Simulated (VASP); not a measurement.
**C: single point with PBE**

The system is C.

```xyz
3
Lattice="2.6053 0.0000 0.0000 -1.3027 2.2563 0.0000 0.0000 0.0000 2.7997" Properties=species:S:1:pos:R:3 pbc="T T T"
C    -0.6513    1.1281    1.8665
C     0.6513    1.1281    0.9332
C     1.3027    0.0000    0.0000
```

The cell was generated, and may not be a known phase.

| Quantity | Value |
| --- | --- |
| Program | VASP 6.6.1 |
| Task | single point |
| Functional | PBE |
| Potentials or basis | VASP PAW PBE potentials, release 64 (C) |
| Cutoff | 600 eV |
| k mesh | 9 × 9 × 6 |
| Occupations | gaussian, width 0.1 eV |
| Spin | no spin polarisation |

* Pressure: 0.1 GPa
* Band gap on the k mesh: 2.14 eV (least direct gap 4.92 eV)

Stress tensor (GPa, compression positive):
```
0.02 0.00 0.00
0.00 0.02 0.00
0.00 0.00 0.33
```

Levels at points of the mesh, in eV from the valence-band top:
```
           k point  band 2  band 3  band 4  band 5  band 6  band 7  band 8  band 9  band 10  band 11
(0.00, 0.00, 0.00)   -8.04   -8.04   -6.58   -1.88   -1.88    6.82    6.82    9.37     9.73     9.73
(0.00, 0.00, 0.50)  -18.63   -3.14   -3.14   -1.62    0.00    4.92    4.92    7.26     7.26     8.84
```

Run time: 8.1 s on 1 thread of Intel(R) Xeon(R) Processor (Emerald Rapids), on a shared host, peak memory 0.13 GiB.

A k mesh can miss the band edges.
